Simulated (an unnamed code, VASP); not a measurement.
**Ti3Zn: VASP beside the unnamed code**

INCAR

```
SYSTEM = Ti3Zn
PREC = Accurate ; ENCUT = 550
EDIFF = 1E-6 ; ISMEAR = 0
SIGMA = 0.15 ; LREAL = .False.
LASPH = .True. ; NELM = 300
ALGO = All ; ISIF = 2
LWAVE = .False. ; LCHARG = .True.
LVHAR = .True. ; NBANDS = 32
GGA_COMPAT = .False. ; ISEARCH = 1
KPAR = 4
```

KPOINTS

```
regular mesh
0
Gamma
  12 12 12
  0 0 0
```

POSCAR

```
Ti3Zn
1.0
    3.8052725705     -0.1002415285     -0.1002415285
   -0.1002415285      3.8052725705     -0.1002415285
   -0.1002415285     -0.1002415285      3.8052725705
Ti Zn
3 1
Direct
    0.0000000000      0.5000000000      0.5000000000
    0.5000000000      0.0000000000      0.5000000000
    0.5000000000      0.5000000000      0.0000000000
    0.0000000000      0.0000000000      0.0000000000
```

Input for the unnamed code:

```yaml
crystal:
  lattice:
    - [3.8052725705, -0.1002415285, -0.1002415285]
    - [-0.1002415285, 3.8052725705, -0.1002415285]
    - [-0.1002415285, -0.1002415285, 3.8052725705]
  atoms:
    - { symbol: Ti, position: [0.0, 0.5, 0.5] }
    - { symbol: Ti, position: [0.5, 0.0, 0.5] }
    - { symbol: Ti, position: [0.5, 0.5, 0.0] }
    - { symbol: Zn, position: [0.0, 0.0, 0.0] }
basis:
  ecutwfc: 520.0
kpoints:
  mp_grid: { grid: [12, 12, 12] }
hamiltonian:
  xc: lda
scf:
  occupations: { method: gaussian, width: 0.15 }
output:
  forces: true
  stress: true
  eigenvalues: true
```

Alike in both runs: task single point; functional LDA; k mesh 12 × 12 × 12; occupations gaussian, width 0.15 eV; no spin polarisation.

```csv
,VASP,unnamed code
version,VASP 6.6.1,unnamed code
potentials or method,"VASP PAW LDA potentials, release 64 (Ti_sv, Zn)","scalar-relativistic, plane waves, PAW"
plane-wave cutoff (eV),550,520
valence electrons in the cell,48,48
```

```csv
,VASP,unnamed code,unnamed code less VASP
gap on the k mesh at the Fermi level (eV),none,none,-
pressure (GPa),13.6,13.4,-0.20
"traceless stress, the component that is largest in VASP (GPa)",4.26,4.26,-0.006
```

LDA's correlation is that of Perdew and Zunger in VASP and of Perdew and Wang (1992) in the unnamed code. A gap of «none» marks a metal or a gap that the smearing closes.

Time and hardware:

- unnamed code: 6.7 s of wall time on 2 threads of an Intel Xeon Platinum 8488C (Sapphire Rapids), started by `dft run input.yaml --threads 2 --pin off --max-ram 4096MiB --backend cpu --events-out ev --progress --plain --runs-dir out`.

Each run was timed once on a shared host, so it is rough. A run may also have computed things that aren't shown. The unnamed code was a development build.
